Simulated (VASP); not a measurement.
Input of a VASP 6.6.1 run:

Contents of INCAR:

```
PREC     = Accurate       # precision mode
ENCUT    = 520            # plane-wave cutoff, eV
EDIFF    = 1E-7           # SCF threshold, eV
ISMEAR   = 0              # smearing method
SIGMA    = 0.05           # smearing width, eV
LREAL    = F              # projectors in reciprocal space
LASPH    = T              # aspherical terms in the spheres
NELM     = 80             # most SCF steps
ALGO     = Normal         # electronic algorithm
ISIF     = 2              # what is computed and relaxed
LWAVE    = F              # write WAVECAR
LCHARG   = T              # write CHGCAR
GGA      = PS             # functional
IVDW     = 12             # dispersion correction
LELF     = T              # ELF
LVHAR    = T            
NBANDS   = 19             # bands
```

The input KPOINTS:

```
regular mesh
0
Gamma
  9 9 9
```

POSCAR

```
NaHF2
1.0
    1.6739000000      0.9664266156      5.2271000000
   -1.6739000000      0.9664266156      5.2271000000
    0.0000000000     -1.9328532312      5.2271000000
Na H F
1 1 2
Direct
    0.0000000000      0.0000000000      0.0000000000
    0.5000000000      0.5000000000      0.5000000000
    0.4168825606      0.4168825606      0.4168825606
    0.5831174394      0.5831174394      0.5831174394
```

Potentials or basis: VASP PAW PBE potentials, release 64 (Na_pv, H, F).

The run is started by

```console
$ cat potpaw_PBE.64/Na_pv/POTCAR potpaw_PBE.64/H/POTCAR potpaw_PBE.64/F/POTCAR > POTCAR
$ mpirun -np 1 vasp_std > vasp.out
```

**Question.** What does it give for the largest force?

**Answer.** 2.224 eV/Å.

**Question.** Predict the band gap on the k mesh.

**Answer.** 6.14 eV (least direct gap 6.28 eV).

Stress tensor (GPa, compression positive):
```
 -0.50   0.00   0.00
  0.00  -0.50   0.00
  0.00   0.00 -25.62
```

Caveat: the stress differs along the axes, from -26 to -1 GPa; the PAW data sets were made with another functional, which shifts forces and pressure a little. A k mesh can miss the band edges.

The PBEsol+D3(BJ) single point behind this (4 atoms in its input) needed 3.8 min (wall time) on one MPI rank of virtual AMD Turin. The host was shared with other jobs, which can slow a run.
